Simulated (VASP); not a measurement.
# CsOs (P-6m2) in VASP: relaxation of cell and atoms with PBE

Aim: the relaxation of cell and atoms of CsOs with PBE.

Everything below comes from runs of VASP 6.6.1. Logs are shortened: lines on timing, memory, paths and dates and some standing lists are left out, and cuts for length are marked.

**1. The cell of the first run**

Symmetry: P-6m2, No. 187, hexagonal system. Conventional cell: a = 4.977 Å, b = 4.977 Å, c = 6.361 Å, α = 90.00°, β = 90.00°, γ = 120.00°. Cs (site symmetry -6m2) has 6 Os at 4.29 Å and 6 Cs at 4.98 Å within 5.6 Å. Within 5.6 Å of Os (site symmetry -6m2) lie 6 Cs at 4.29 Å and 6 Os at 4.98 Å.

The cell was generated, and may not be a known phase.

**2. Relaxation of cell and atoms, PBE, collinear spin**

INCAR

```
SYSTEM = CsOs
PREC = Accurate
ENCUT = 600
EDIFF = 1E-7
ISMEAR = 0
SIGMA = 0.1
LREAL = .FALSE.
LASPH = .TRUE.
NELM = 200
ALGO = Normal
ISIF = 3
LWAVE = .FALSE.
LCHARG = .FALSE.
ISPIN = 2
MAGMOM = 0 3.31
LORBIT = 11
LMAXMIX = 4
GGA = PE
IBRION = 2
NSW = 100
EDIFFG = -0.01
GGA_COMPAT = .FALSE.
NELMIN = 4
KPAR = 4
```

KPOINTS

```
Automatic mesh
0
G
  12 12 10
  0 0 0
```

POSCAR

```
CsOs
1.0
    4.9771456100      0.0000000000      0.0000000000
   -2.4885728100      4.3103345400      0.0000000000
    0.0000000000      0.0000000000      6.3608001100
Cs Os
1 1
Direct
    0.3333333300      0.6666666700      0.5000000000
    0.0000000000      0.0000000000      0.0000000000
```

Potentials or basis: VASP PAW PBE potentials, release 64 (Cs_sv, Os).

Started as:

```sh
cat potpaw_PBE.64/Cs_sv/POTCAR potpaw_PBE.64/Os/POTCAR > POTCAR
mpirun -np 4 vasp_std > vasp.out
```

OUTCAR:

```text
SYSTEM = CsOs
   PREC = Accurate
   ENCUT = 600
   EDIFF = 1E-7
   ISMEAR = 0
   LREAL = .FALSE.
   LASPH = .TRUE.
   NELM = 200
   ISIF = 3
   ISPIN = 2
   LORBIT = 11
   GGA = PE
   IBRION = 2
   NSW = 100
   EDIFFG = -0.01
   NELMIN = 4

 ion  position               nearest neighbor table
   1  0.333  0.667  0.500-
   2  0.000  0.000  0.000-

  LATTYP: Found a hexagonal cell.
 ALAT       =     4.9771456100
 C/A-ratio  =     1.2780016114

  Lattice vectors:

 A1 = (   4.9771456100,   0.0000000000,   0.0000000000)
 A2 = (  -2.4885728100,   4.3103345400,   0.0000000000)
 A3 = (   0.0000000000,   0.0000000000,   6.3608001100)

Analysis of symmetry for initial positions (statically):
=====================================================================
 Subroutine PRICEL returns:
 Original cell was already a primitive cell.

 Routine SETGRP: Setting up the symmetry group for a
 hexagonal supercell.

 Subroutine GETGRP returns: Found 12 space group operations
 (whereof 12 operations were pure point group operations)
 out of a pool of 24 trial point group operations.

The static configuration has the point symmetry D_3h.

Analysis of symmetry for dynamics (positions and initial velocities):
=====================================================================
 Subroutine PRICEL returns:
 Original cell was already a primitive cell.

 Routine SETGRP: Setting up the symmetry group for a
 hexagonal supercell.

 Subroutine GETGRP returns: Found 12 space group operations
 (whereof 12 operations were pure point group operations)
 out of a pool of 24 trial point group operations.

The dynamic configuration has the point symmetry D_3h.

Analysis of structural, dynamic, and magnetic symmetry:
=====================================================================
 Subroutine PRICEL returns:
 Original cell was already a primitive cell.

 Routine SETGRP: Setting up the symmetry group for a
 hexagonal supercell.

 Subroutine GETGRP returns: Found 12 space group operations
 (whereof 12 operations were pure point group operations)
 out of a pool of 24 trial point group operations.

The overall configuration has the point symmetry D_3h.

 Subroutine INISYM returns: Found 12 space group operations
 (whereof 12 operations are pure point group operations),
 and found     1 'primitive' translations

----------------------------------------------------------------------------------------

                                     Primitive cell

  volume of cell :     136.4593

  direct lattice vectors                    reciprocal lattice vectors
     4.977145610  0.000000000  0.000000000     0.200918373  0.116000277  0.000000000
    -2.488572810  4.310334540  0.000000000     0.000000000  0.232000554  0.000000000
     0.000000000  0.000000000  6.360800110     0.000000000  0.000000000  0.157212926

  length of vectors
     4.977145610  4.977145615  6.360800110     0.232000554  0.232000554  0.157212926

  position of ions in fractional coordinates (direct lattice)
     0.333333330  0.666666670  0.500000000
     0.000000000  0.000000000  0.000000000

  ion indices of the primitive-cell ions
   primitive index   ion index
                 1           1
                 2           2

----------------------------------------------------------------------------------------

 KPOINTS: Automatic mesh

Automatic generation of k-mesh.
 Grid dimensions read from file:
 generate k-points for:   12   12   10

 Generating k-lattice:

  Cartesian coordinates                     Fractional coordinates (reciprocal lattice)
     0.016743198  0.009666690  0.000000000     0.083333333  0.000000000  0.000000000
     0.000000000  0.019333379  0.000000000     0.000000000  0.083333333  0.000000000
     0.000000000  0.000000000  0.015721293     0.000000000  0.000000000  0.100000000

  Length of vectors
     0.019333379  0.019333379  0.015721293

  Shift w.r.t. Gamma in fractional coordinates (k-lattice)
     0.000000000  0.000000000  0.000000000

 Subroutine IBZKPT returns following result:
 ===========================================

 Found    114 irreducible k-points:

 Following reciprocal coordinates:
            Coordinates               Weight
  0.000000  0.000000  0.000000      1.000000
  0.083333 -0.000000  0.000000      6.000000
  0.166667 -0.000000  0.000000      6.000000
  0.250000 -0.000000  0.000000      6.000000
  0.333333  0.000000  0.000000      6.000000
  0.416667 -0.000000  0.000000      6.000000
[... 16 lines left out ...]
  0.250000 -0.000000  0.100000     12.000000
  0.333333  0.000000  0.100000     12.000000
 [... further k-points ...]
   k-points           NKPTS =    114   k-points in BZ     NKDIM =    114   number of bands    NBANDS=     14
   number of dos      NEDOS =    301   number of ions     NIONS =      2
   total plane-waves  NPLWV =  86400
   dimension x,y,z NGX =    40 NGY =   40 NGZ =   54
   dimension x,y,z NGXF=    80 NGYF=   80 NGZF=  108
   ions per type =               1   1
   NGX,Y,Z   is equivalent  to a cutoff of  13.36, 13.36, 14.11 a.u.
   NGXF,Y,Z  is equivalent  to a cutoff of  26.72, 26.72, 28.23 a.u.
 SYSTEM =  CsOs
   PREC   = accura    normal or accurate (medium, high low for compatibility)
   ISTART =      0    job   : 0-new  1-cont  2-samecut
   ICHARG =      2    charge: 1-file 2-atom 10-const
   ISPIN  =      2    spin polarized calculation?
   LNONCOLLINEAR =      F non collinear calculations
   LSORBIT =      F    spin-orbit coupling
   LASPH  =      T    aspherical Exc in radial PAW
   ENCUT  =  600.0 eV  44.10 Ry    6.64 a.u.   9.94  9.94 12.70*2*pi/ulx,y,z
   NELM   =    200;   NELMIN=  4; NELMDL= -5     # of ELM steps
   EDIFF  = 0.1E-06   stopping-criterion for ELM
   LREAL  =      F    real-space projection
   EDIFFG = -.1E-01   stopping-criterion for IOM
   NSW    =    100    number of steps for IOM
   IBRION =      2    ionic relax: 0-MD 1-quasi-New 2-CG
   NFREE  =      1    steps in history (QN), initial steepest desc. (CG)
   ISIF   =      3    stress and relaxation
   ISYM   =      2    0-nonsym 1-usesym 2-fastsym
   POTIM  = 0.5000    time-step for ionic-motion
   TEBEG  =    0.0;   TEEND  =   0.0 temperature during run
   PSTRESS=    0.0 pullay stress
   NELECT =      17.0000    total number of electrons
   NUPDOWN=      -1.0000    fix difference up-down
   EMIN   =  10.00;   EMAX   =-10.00  energy-range for DOS
   EFERMI =   0.00;   METHOD = LEGACY
   ISMEAR =     0;   SIGMA  =   0.10  broadening in eV -4-tet -1-fermi 0-gaus
   EFERMI_NEDOS =   21; number of points for ismear=-14 and -15
   IALGO  =     38    algorithm
   IMIX   =      4    mixing-type and parameters
     AMIX     =   0.40;   BMIX     =  1.00
     AMIX_MAG =   1.60;   BMIX_MAG =  1.00
  volume/ion in A,a.u.               =      68.23       460.44
  Fermi-wavevector in a.u.,A,eV,Ry     =   0.817630  1.545097  9.095749  0.668519
  Thomas-Fermi vector in A             =   1.928112
   LORBIT       =     11    0 simple, 1 ext, 2 COOP (PROOUT), +10 PAW based schemes
   GGA     = PE    functional components
   LHFCALC =     F    Hartree Fock is set to
   AEXX    =    0.0000 exact exchange contribution
   IVDW    =     0    specifies the selected vdW correction
   LEPSILON=     F    determine dielectric tensor
   LRPA    =     F    only Hartree local field effects (RPA)
 conjugate gradient relaxation of ions
 spin polarized calculation
 Gauss-broadening in eV      SIGMA  =   0.10
  energy-cutoff  :      600.00
  volume of cell :      136.46
 maximum number of plane-waves:      4580
 NGX is ok and might be reduce to    40

--------------------------------------- Ionic step        1  -------------------------------------------

 number of electron      17.0000001 magnetization       3.0222895

 Free energy of the ion-electron system (eV)
  ---------------------------------------------------
  ext. energy  EPLUGINS =         0.00000000
  ---------------------------------------------------
  free energy    TOTEN  =        -5.72039018 eV

  energy without entropy =       -5.66742117  energy(sigma->0) =       -5.69390567

------------------------ aborting loop because EDIFF is reached ----------------------------------------

  FORCE on cell =-STRESS in cart. coord.  units (eV):
  Direction    XX          YY          ZZ          XY          YZ          ZX
  --------------------------------------------------------------------------------------
  -------------------------------------------------------------------------------------
  Total       -1.1076723     -1.1076723     -2.5781759      0.0000000     -0.0000000      0.0000000
  in kB      -13.0052534    -13.0052534    -30.2705325      0.0000000     -0.0000000      0.0000000
  external PRESSURE =     -18.7603465 kB  Pullay stress =       0.0000000 kB
[... 1742 lines left out ...]
      3       2.8642      1.00000
      4       5.4906      1.00000
      5       8.2007      1.00000
      6      13.5187      1.00000
      7      22.7120      0.00000
      8      23.5547      0.00000
      9      24.3658      0.00000
     10      24.7467      0.00000
     11      28.0696      0.00000
     12      29.0646      0.00000
     13      30.6009      0.00000
     14      33.8187      0.00000

 [... further k-points ...]

[... ionic steps 4 to 19 ...]

--------------------------------------- Ionic step       20  -------------------------------------------

 number of electron      17.0000000 magnetization       0.0004520

------------------------ aborting loop because EDIFF is reached ----------------------------------------
[... 67 lines left out ...]
--------------------------------------- Ionic step       22  -------------------------------------------

 number of electron      17.0000000 magnetization       0.0006674

 Free energy of the ion-electron system (eV)
  ---------------------------------------------------
  ext. energy  EPLUGINS =         0.00000000
  ---------------------------------------------------
  free energy    TOTEN  =        -7.58916196 eV

  energy without entropy =       -7.57300387  energy(sigma->0) =       -7.58108292

 E-fermi :   4.9213     XC(G=0): -10.8865

 val. band max:        4.9124709095   @ k =   0.5000  -0.0000   0.0000
 cond. band min:       4.9229709605   @ k =   0.5000  -0.0000   0.1000
 fundamental gap:      0.0105000510
 Fermi energy:         4.9212901105
[... 851 lines left out ...]
  FREE ENERGIE OF THE ION-ELECTRON SYSTEM (eV)
  ---------------------------------------------------
  free  energy   TOTEN  =        -7.5891619649 eV

  energy  without entropy=       -7.5730038720  energy(sigma->0) =       -7.58108292

 reached required accuracy - stopping structural energy minimisation

 total charge

# of ion       s       p       d       tot
------------------------------------------
    1        1.846   4.687   0.201   6.734
    2        0.589   0.251   5.736   6.577
--------------------------------------------------
tot          2.435   4.938   5.938  13.311

 magnetization (x)

# of ion       s       p       d       tot
------------------------------------------
    1       -0.000   0.000  -0.000  -0.000
    2        0.000  -0.000   0.001   0.001
--------------------------------------------------
tot          0.000  -0.000   0.001   0.001
```

Run time: 79 min. Hardware: 4 MPI ranks of AMD EPYC 7R43 (Zen 3), shared host; peak memory 0.76 GiB.

Results:

```
Free energy                                           : -7.5892 eV
Relaxed volume                                        : 25.50 Å³/atom
Relaxed cell                                          : a = 3.095 Å, b = 3.095 Å, c = 6.145 Å, α = 90.00°, β = 90.00°, γ = 120.00°
Space group after relaxing (to 0.1 Å)                 : P-6m2 (No. 187)
Pressure after relaxing                               : 0.0 GPa
Net moment                                            : 0.00 μB per cell
Valence electrons inside the program's atomic spheres : Cs 6.73; Os 6.58
```

Final structure:
```
Cs Os
1.0
     3.09540    0.00000    0.00000
    -1.54770    2.68070    0.00000
     0.00000    0.00000    6.14500
Cs Os
1 1
Direct
  0.33333 0.66667 0.50000
  0.00000 0.00000 0.00000
```

Caveat: the volume moved by over 15 % at a fixed basis, so the end points are rough; spin-orbit coupling is left out, which moves the levels of the heavy elements.
